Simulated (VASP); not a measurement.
Write the native input for VASP 6.6.1 that does the following.

```
Task                   : single point
Functional             : r2SCAN
Potentials or basis    : VASP PAW PBE potentials, release 64 (Cr_pv)
Cutoff                 : 550 eV
k mesh                 : 12 × 12 × 12
Occupations            : fermi-dirac, width 0.05 eV
Spin                   : collinear spin, antiferromagnetic start
Starting moments       : [1.5, -1.5] μB
Dipole correction      : no
Further INCAR settings : ALGO = Normal; EDIFF = 1e-06; NBANDS = 23
```

The system is Cr.

```
CELL_PARAMETERS angstrom
0.00000 2.52301 2.52301
2.52301 0.00000 2.52301
2.52301 2.52301 0.00000
ATOMIC_POSITIONS crystal
Cr 0.00000 0.00000 0.00000
Cr 0.50000 0.50000 0.50000
```

This isn't the form of Cr at room conditions, which is bcc.

The input as run:

POSCAR

```
Cr
1.0
    0.0000000000      2.5230105846      2.5230105846
    2.5230105846      0.0000000000      2.5230105846
    2.5230105846      2.5230105846      0.0000000000
Cr
2
Direct
    1.0000000000      0.0000000000      0.0000000000
    0.5000000000      0.5000000000      0.5000000000
```

INCAR.step1

```
SYSTEM = Cr
ALGO = Normal
EDIFF = 1E-5
ENCUT = 550
GGA = PE
GGA_COMPAT = .False.
ISMEAR = -1
ISPIN = 2
LASPH = .True.
LCHARG = .False.
LMAXMIX = 4
LREAL = .False.
LWAVE = .True.
MAGMOM = 1.5 -1.5
NBANDS = 23
NELM = 200
PREC = Accurate
SIGMA = 0.05
```

INCAR.step2

```
SYSTEM = Cr
ALGO = Normal
EDIFF = 1E-6
ENCUT = 550
GGA_COMPAT = .False.
ISIF = 2
ISMEAR = -1
ISPIN = 2
ISTART = 1
LASPH = .True.
LCHARG = .False.
LMAXMIX = 4
LMIXTAU = .True.
LORBIT = 11
LREAL = .False.
LWAVE = .False.
MAGMOM = 1.5 -1.5
METAGGA = R2SCAN
NBANDS = 23
NELM = 200
PREC = Accurate
SIGMA = 0.05
```

KPOINTS

```
k-points
0
Gamma
  12 12 12
  0 0 0
```

Potentials or basis: VASP PAW PBE potentials, release 64 (Cr_pv).

Command:

```console
$ cat potpaw_PBE.64/Cr_pv/POTCAR > POTCAR
$ cp INCAR.step1 INCAR
$ mpirun -np 1 vasp_std > vasp.out
$ cp INCAR.step2 INCAR
$ mpirun -np 1 vasp_std > vasp.out
```

It gave:

```json
{
  "Pressure": "0.1 GPa",
  "Band gap on the k mesh": "zero (filled and empty bands overlap)",
  "Net moment": "0.00 μB per cell",
  "Site moments": "Cr +3.42, -3.42 μB",
  "Valence electrons inside the program's atomic spheres": "Cr 11.01"
}
```

Caveat: the antiferromagnetic order is the one typed at the start, and another may lie lower; the PAW data sets were made with another functional, which shifts forces and pressure a little.

It took 7.6 min on 1 thread of AMD EPYC 7R13 Processor (Zen 3), with other jobs on the host, peak memory 0.19 GiB.
